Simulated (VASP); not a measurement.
# InSe in VASP: single point with PBEsol+D4

Aim: the single point of InSe with PBEsol+D4.

Program: VASP 6.6.1. These are calculated values, not measurements. Logs are shortened: lines on timing, memory, paths and dates and some standing lists are left out, and cuts for length are marked.

### 1 The cell of the first run

The cell holds a slab with vacuum, 4 atoms: a = 3.993 Å, b = 3.993 Å, c = 30.310 Å, α = 90.00°, β = 90.00°, γ = 120.00°.

### 2 Single point, PBEsol+D4

Input file INCAR:

```
  ALGO = Normal
  DIPOL = 0.5 0.5 0.340
  EDIFF = 1E-6
  ENCUT = 400
  GGA = PS
  GGA_COMPAT = F
  IDIPOL = 3
  ISIF = 2
  ISMEAR = 0
  IVDW = 13
  LASPH = T
  LCHARG = F
  LDIPOL = T
  LREAL = F
  LWAVE = F
  NBANDS = 27
  NELM = 120
  NELMDL = -8
  PREC = Accurate
  SIGMA = 0.04
```

Input file KPOINTS:

```
k-points
0
Gamma
  12 12 1
```

Input file POSCAR:

```
InSe
1.0
    3.9932207331      0.0000000000      0.0000000000
   -1.9966103666      3.4582305978      0.0000000000
    0.0000000000      0.0000000000     30.3100000000
Se In
2 2
Direct
    0.6666666667      0.3333333333      0.2526116870
    0.6666666667      0.3333333333      0.4280184765
    0.3333333333      0.6666666667      0.2947965074
    0.3333333333      0.6666666667      0.3859030333
```

Potentials or basis: VASP PAW PBE potentials, release 64 (Se, In_d).

Run with:

```sh
> cat potpaw_PBE.64/Se/POTCAR potpaw_PBE.64/In_d/POTCAR > POTCAR
> mpirun -np 1 vasp_std > vasp.out
```

OUTCAR:

```text
EDIFF = 1E-6
   ENCUT = 400
   GGA = PS
   ISIF = 2
   ISMEAR = 0
   IVDW = 13
   LASPH = T
   LREAL = F
   NELM = 120
   NELMDL = -8
   PREC = Accurate

 ion  position               nearest neighbor table
   1  0.667  0.333  0.253-   3 2.64   3 2.64   3 2.64
   2  0.667  0.333  0.428-   4 2.64   4 2.64   4 2.64
   3  0.333  0.667  0.295-   1 2.64   1 2.64   1 2.64   4 2.76
   4  0.333  0.667  0.386-   2 2.64   2 2.64   2 2.64   3 2.76

  LATTYP: Found a hexagonal cell.
 ALAT       =     3.9932207331
 C/A-ratio  =     7.5903642763

  Lattice vectors:

 A1 = (   3.9932207331,   0.0000000000,   0.0000000000)
 A2 = (  -1.9966103666,   3.4582305978,   0.0000000000)
 A3 = (   0.0000000000,   0.0000000000,  30.3100000000)

Analysis of symmetry for initial positions (statically):
=====================================================================
 Subroutine PRICEL returns:
 Original cell was already a primitive cell.

 Routine SETGRP: Setting up the symmetry group for a
 hexagonal supercell.

 Subroutine GETGRP returns: Found  6 space group operations
 (whereof  6 operations were pure point group operations)
 out of a pool of 24 trial point group operations.

The static configuration has the point symmetry C_3v.

Analysis of symmetry for dynamics (positions and initial velocities):
=====================================================================
 Subroutine PRICEL returns:
 Original cell was already a primitive cell.

 Routine SETGRP: Setting up the symmetry group for a
 hexagonal supercell.

 Subroutine GETGRP returns: Found  6 space group operations
 (whereof  6 operations were pure point group operations)
 out of a pool of 24 trial point group operations.

The dynamic configuration has the point symmetry C_3v.

 Subroutine INISYM returns: Found  6 space group operations
 (whereof  6 operations are pure point group operations),
 and found     1 'primitive' translations

----------------------------------------------------------------------------------------

                                     Primitive cell

  volume of cell :     418.5653

  direct lattice vectors                    reciprocal lattice vectors
     3.993220733  0.000000000  0.000000000     0.250424424  0.144582608  0.000000000
    -1.996610367  3.458230598  0.000000000     0.000000000  0.289165217  0.000000000
     0.000000000  0.000000000 30.310000000     0.000000000  0.000000000  0.032992412

  length of vectors
     3.993220733  3.993220733 30.310000000     0.289165217  0.289165217  0.032992412

  position of ions in fractional coordinates (direct lattice)
     0.666666667  0.333333333  0.252611687
     0.666666667  0.333333333  0.428018477
     0.333333333  0.666666667  0.294796507
     0.333333333  0.666666667  0.385903033

  ion indices of the primitive-cell ions
   primitive index   ion index
                 1           1
                 2           2
                 3           3
                 4           4

----------------------------------------------------------------------------------------

 KPOINTS: k-points

Automatic generation of k-mesh.
 Grid dimensions read from file:
 generate k-points for:   12   12    1

 Generating k-lattice:

  Cartesian coordinates                     Fractional coordinates (reciprocal lattice)
     0.020868702  0.012048551  0.000000000     0.083333333  0.000000000  0.000000000
     0.000000000  0.024097101  0.000000000     0.000000000  0.083333333  0.000000000
     0.000000000  0.000000000  0.032992412     0.000000000  0.000000000  1.000000000

  Length of vectors
     0.024097101  0.024097101  0.032992412

  Shift w.r.t. Gamma in fractional coordinates (k-lattice)
     0.000000000  0.000000000  0.000000000

 Subroutine IBZKPT returns following result:
 ===========================================

 Found     19 irreducible k-points:

 Following reciprocal coordinates:
            Coordinates               Weight
  0.000000  0.000000  0.000000      1.000000
  0.083333  0.000000  0.000000      6.000000
  0.166667  0.000000  0.000000      6.000000
  0.250000  0.000000  0.000000      6.000000
  0.333333 -0.000000  0.000000      6.000000
  0.416667 -0.000000  0.000000      6.000000
[... 11 lines left out ...]
  0.333333  0.250000  0.000000     12.000000
  0.333333  0.333333  0.000000      2.000000
   k-points           NKPTS =     19   k-points in BZ     NKDIM =     19   number of bands    NBANDS=     27
   number of dos      NEDOS =    301   number of ions     NIONS =      4
   total plane-waves  NPLWV = 156800
   dimension x,y,z NGX =    28 NGY =   28 NGZ =  200
   dimension x,y,z NGXF=    56 NGYF=   56 NGZF=  400
   ions per type =               2   2
   NGX,Y,Z   is equivalent  to a cutoff of  11.66, 11.66, 10.97 a.u.
   NGXF,Y,Z  is equivalent  to a cutoff of  23.31, 23.31, 21.94 a.u.
 SYSTEM =  unknown system
   PREC   = accura    normal or accurate (medium, high low for compatibility)
   ISTART =      0    job   : 0-new  1-cont  2-samecut
   ICHARG =      2    charge: 1-file 2-atom 10-const
   ISPIN  =      1    spin polarized calculation?
   LNONCOLLINEAR =      F non collinear calculations
   LSORBIT =      F    spin-orbit coupling
   LASPH  =      T    aspherical Exc in radial PAW
   ENCUT  =  400.0 eV  29.40 Ry    5.42 a.u.   6.51  6.51 49.43*2*pi/ulx,y,z
   NELM   =    120;   NELMIN=  2; NELMDL= -8     # of ELM steps
   EDIFF  = 0.1E-05   stopping-criterion for ELM
   LREAL  =      F    real-space projection
[... 7 lines left out ...]
   TEBEG  =    0.0;   TEEND  =   0.0 temperature during run
   PSTRESS=    0.0 pullay stress
   NELECT =      38.0000    total number of electrons
   NUPDOWN=      -1.0000    fix difference up-down
   EMIN   =  10.00;   EMAX   =-10.00  energy-range for DOS
   EFERMI =   0.00;   METHOD = LEGACY
   ISMEAR =     0;   SIGMA  =   0.04  broadening in eV -4-tet -1-fermi 0-gaus
   EFERMI_NEDOS =   21; number of points for ismear=-14 and -15
   IALGO  =     38    algorithm
   IMIX   =      4    mixing-type and parameters
     AMIX     =   0.40;   BMIX     =  1.00
     AMIX_MAG =   1.60;   BMIX_MAG =  1.00
  volume/ion in A,a.u.               =     104.64       706.15
  Fermi-wavevector in a.u.,A,eV,Ry     =   0.735781  1.390424  7.365827  0.541373
  Thomas-Fermi vector in A             =   1.829060
   LORBIT       =      0    0 simple, 1 ext, 2 COOP (PROOUT), +10 PAW based schemes
   GGA     = PS    functional components
   LHFCALC =     F    Hartree Fock is set to
   AEXX    =    0.0000 exact exchange contribution
   IVDW    =    13    specifies the selected vdW correction
   LEPSILON=     F    determine dielectric tensor
   LRPA    =     F    only Hartree local field effects (RPA)
 non-spin polarized calculation
 Gauss-broadening in eV      SIGMA  =   0.04
  energy-cutoff  :      400.00
  volume of cell :      418.57
 maximum number of plane-waves:      7707
 NGX is ok and might be reduce to    28
   NGX = 13   NGY = 13   NGZ = 99

 number of electron      37.9999999 magnetization

 dipolmoment           0.000000      0.000000     -0.000351 electrons x Angstroem

 Free energy of the ion-electron system (eV)
  ---------------------------------------------------
  ext. energy  EPLUGINS =         0.00000000
  ---------------------------------------------------
  free energy    TOTEN  =       -15.55678400 eV

  energy without entropy =      -15.55678400  energy(sigma->0) =      -15.55678400

 E-fermi :  -3.1968     XC(G=0):  -2.8394

 val. band max:       -3.4232705989   @ k =   0.0833   0.0833   0.0000
 cond. band min:      -1.7866979385   @ k =   0.0000   0.0000   0.0000
 fundamental gap:      1.6365726604
 Fermi energy:        -3.1968179575

 k-point     1 :       0.0000    0.0000    0.0000
  band No.  band energies     occupation
      1     -17.4213      2.00000
      2     -17.2150      2.00000
      3     -17.2150      2.00000
      4     -17.1214      2.00000
      5     -17.1214      2.00000
      6     -17.1129      2.00000
[... 19 lines left out ...]
     26       2.6917      0.00000
     27       2.8955      0.00000

 k-point     2 :       0.0833    0.0000    0.0000
  band No.  band energies     occupation
      1     -17.4212      2.00000
      2     -17.2442      2.00000
      3     -17.2139      2.00000
      4     -17.1576      2.00000
      5     -17.1161      2.00000
      6     -17.1153      2.00000
[... 19 lines left out ...]
     26       2.6474      0.00000
     27       2.7790      0.00000

 k-point     3 :       0.1667    0.0000    0.0000
  band No.  band energies     occupation
      1     -17.4259      2.00000
      2     -17.3060      2.00000
      3     -17.2374      2.00000
      4     -17.2119      2.00000
      5     -17.1213      2.00000
      6     -17.1018      2.00000
[... 19 lines left out ...]
     26       2.6343      0.00000
     27       3.0220      0.00000

 k-point     4 :       0.2500    0.0000    0.0000
  band No.  band energies     occupation
      1     -17.4548      2.00000
      2     -17.3488      2.00000
      3     -17.3207      2.00000
      4     -17.2111      2.00000
      5     -17.1292      2.00000
      6     -17.0824      2.00000
[... 19 lines left out ...]
     26       2.8835      0.00000
     27       3.4287      0.00000

 k-point     5 :       0.3333   -0.0000    0.0000
  band No.  band energies     occupation
      1     -17.5042      2.00000
      2     -17.3878      2.00000
      3     -17.3577      2.00000
      4     -17.2119      2.00000
      5     -17.1370      2.00000
      6     -17.0627      2.00000
[... 19 lines left out ...]
     26       3.3077      0.00000
     27       4.0067      0.00000

 k-point     6 :       0.4167   -0.0000    0.0000
  band No.  band energies     occupation
      1     -17.5424      2.00000
      2     -17.4304      2.00000
      3     -17.3567      2.00000
      4     -17.2131      2.00000
      5     -17.1426      2.00000
      6     -17.0482      2.00000
[... 294 lines left out ...]
      1     -17.5540      2.00000
      2     -17.4483      2.00000
      3     -17.3552      2.00000
      4     -17.2273      2.00000
      5     -17.1306      2.00000
      6     -17.0543      2.00000
[... 19 lines left out ...]
     26       4.1949      0.00000
     27       4.7676      0.00000

 k-point    17 :       0.2500    0.2500    0.0000
  band No.  band energies     occupation
      1     -17.5390      2.00000
      2     -17.4339      2.00000
      3     -17.3567      2.00000
      4     -17.2296      2.00000
      5     -17.1237      2.00000
      6     -17.0646      2.00000
[... 19 lines left out ...]
     26       4.0541      0.00000
     27       4.2477      0.00000

 k-point    18 :       0.3333    0.2500    0.0000
  band No.  band energies     occupation
      1     -17.5526      2.00000
      2     -17.4501      2.00000
      3     -17.3550      2.00000
      4     -17.2348      2.00000
      5     -17.1197      2.00000
      6     -17.0651      2.00000
[... 19 lines left out ...]
     26       4.3781      0.00000
     27       4.4553      0.00000

 k-point    19 :       0.3333    0.3333    0.0000
  band No.  band energies     occupation
      1     -17.5553      2.00000
      2     -17.4546      2.00000
      3     -17.3544      2.00000
      4     -17.2385      2.00000
      5     -17.1136      2.00000
      6     -17.0705      2.00000
[... 19 lines left out ...]
     26       4.2156      0.00000
     27       4.6354      0.00000

------------------------ aborting loop because EDIFF is reached ----------------------------------------

 vacuum level on the upper side and lower side of the slab       (xc-potential included)        -0.010        -0.006

  DFT-D4 for vdW energy calculation

  Edisp (eV):   -0.53783

  FORCE on cell =-STRESS in cart. coord.  units (eV):
  Direction    XX          YY          ZZ          XY          YZ          ZX
  --------------------------------------------------------------------------------------
  -------------------------------------------------------------------------------------
  Total      -0.36461    -0.36461     0.03539     0.00000     0.00000     0.00000
  in kB      -1.39564    -1.39564     0.13548     0.00000     0.00000     0.00000
  external pressure =       -0.89 kB  Pullay stress =        0.00 kB

 VOLUME and BASIS-vectors are now :
 -----------------------------------------------------------------------------
  energy-cutoff  :      400.00
  volume of cell :      418.57
      direct lattice vectors                 reciprocal lattice vectors
     3.993220733  0.000000000  0.000000000     0.250424424  0.144582608  0.000000000
    -1.996610367  3.458230598  0.000000000     0.000000000  0.289165217  0.000000000
     0.000000000  0.000000000 30.310000000     0.000000000  0.000000000  0.032992412

 POSITION                                       TOTAL-FORCE (eV/Angst)
 -----------------------------------------------------------------------------------
      1.99661      1.15274      7.65666        -0.000000     -0.000000     -0.020943
      1.99661      1.15274     12.97324        -0.000000     -0.000000      0.035940
     -0.00000      2.30549      8.93528        -0.000000      0.000000      0.018814
     -0.00000      2.30549     11.69672         0.000000     -0.000000     -0.033810
 -----------------------------------------------------------------------------------
    total drift:                                0.000001     -0.000000     -0.000455

  FREE ENERGIE OF THE ION-ELECTRON SYSTEM (eV)
  ---------------------------------------------------
  free  energy   TOTEN  =       -16.0946118466 eV

  energy  without entropy=      -16.0946118466  energy(sigma->0) =      -16.09461185

 vacuum level on the upper side and lower side of the slab         2.556         2.561
```

It took 4.1 min on 1 thread of AMD EPYC 7R43 (Zen 3), shared host; peak memory 0.42 GiB.

What came out:

```
Free energy                : -16.0946 eV
Largest force              : 0.036 eV/Å
Band gap on the k mesh     : 1.64 eV (least direct gap 1.72 eV)
Dispersion energy per atom : -0.134 eV
```

Forces on the atoms (eV/Å):
```
Se   0.000  0.000 -0.021
Se   0.000  0.000  0.036
In   0.000  0.000  0.019
In   0.000  0.000 -0.034
```

Levels at points of the mesh, in eV from the valence-band top:
| k point | band 17 | band 18 | band 19 | band 20 | band 21 | band 22 |
| --- | --- | --- | --- | --- | --- | --- |
| (0.00, 0.00, 0.00) | -0.40 | -0.40 | -0.08 | 1.64 | 2.79 | 5.07 |
| (0.50, 0.00, 0.00) | -1.57 | -1.38 | -0.98 | 2.27 | 2.37 | 4.17 |

Caveat: the PAW data sets were made with another functional, which shifts forces and pressure a little; spin-orbit coupling is left out, which moves the levels of the heavy elements.
